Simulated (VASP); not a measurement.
Write the native input for VASP 6.6.1 that does the following.

```
Task                   : single point
Functional             : PBEsol
Potentials or basis    : VASP PAW PBE potentials, release 64 (Sr_sv)
Cutoff                 : 520 eV
k mesh                 : 11 × 11 × 10
Occupations            : fermi-dirac, width 0.05 eV
Spin                   : no spin polarisation
Dipole correction      : no
Further INCAR settings : ALGO = Normal; EDIFF = 1e-07; NBANDS = 11
```

The structure of Sr lies in POSCAR:

```
Sr
1.0
    3.9653121336      0.0000000000      0.0000000000
   -1.9826560668      3.4340610416      0.0000000000
    0.0000000000      0.0000000000      3.6987783916
Sr
1
Direct
    0.0000000000      0.0000000000      0.0000000000
```

This isn't the form of Sr at room conditions, which is fcc.

The input as run:

INCAR

```
PREC     = Accurate       # precision mode
ENCUT    = 520            # plane-wave cutoff, eV
EDIFF    = 1E-7           # SCF threshold, eV
ISMEAR   = -1             # smearing method
SIGMA    = 0.05           # smearing width, eV
LREAL    = False          # projectors in reciprocal space
LASPH    = True           # aspherical terms in the spheres
NELM     = 60             # most SCF steps
ALGO     = Normal         # electronic algorithm
ISIF     = 2              # what is computed and relaxed
LWAVE    = False          # write WAVECAR
LCHARG   = False          # write CHGCAR
GGA      = PS             # functional
NBANDS   = 11             # bands
```

KPOINTS

```
regular mesh
0
Gamma
  11 11 10
```

Potentials or basis: VASP PAW PBE potentials, release 64 (Sr_sv).

The run is started by

```sh
$ cat potpaw_PBE.64/Sr_sv/POTCAR > POTCAR
$ mpirun -np 1 vasp_std > vasp.out
```

Results of the run:

The pressure is 0.3 GPa and the band gap on the k mesh is zero (bands 5 and 6 overlap by 0.45 eV).

Caveat: the PAW data sets were made with another functional, which shifts forces and pressure a little.

Wall time 50 s on 1 thread of Oxide Virtual Turin-like Processor (shared host), peak memory 0.16 GiB.
